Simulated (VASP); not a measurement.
MoS2, 6 atoms in the cell. The typed cell holds 6 atoms: a = 3.149 Å, b = 3.149 Å, c = 13.300 Å, α = 87.74°, β = 88.87°, γ = 60.00°.  This cell differs from its parent crystal: the part above a cut slid along it.

| Item | Value |
| --- | --- |
| Program | VASP 6.6.1 |
| Task | single point |
| Functional | PBE |
| Dispersion | D3(BJ) |
| Potentials or basis | VASP PAW PBE potentials, release 64 (Mo_sv, S) |
| Cutoff | 520 eV |
| k mesh | 10 × 10 × 2 |
| Occupations | gaussian, width 0.05 eV |
| Spin | no spin polarisation |
| Dipole correction | no |
| Further INCAR settings | ALGO = Normal; EDIFF = 1e-06; NBANDS = 35 |

Potentials or basis: VASP PAW PBE potentials, release 64 (Mo_sv, S).

Run with:

```bash
$ cat potpaw_PBE.64/Mo_sv/POTCAR potpaw_PBE.64/S/POTCAR > POTCAR
$ mpirun -np 1 vasp_std > vasp.out
```

Hardware: 1 thread of Intel(R) Xeon(R) Platinum 8488C (Sapphire Rapids), on a shared host.

**Question.** How long does it take, and how much memory?

**Answer.** Wall time 6.5 min on 1 thread of Intel(R) Xeon(R) Platinum 8488C (Sapphire Rapids) (shared host), peak memory 0.46 GiB. Counts: scf iterations 17, k points 104.
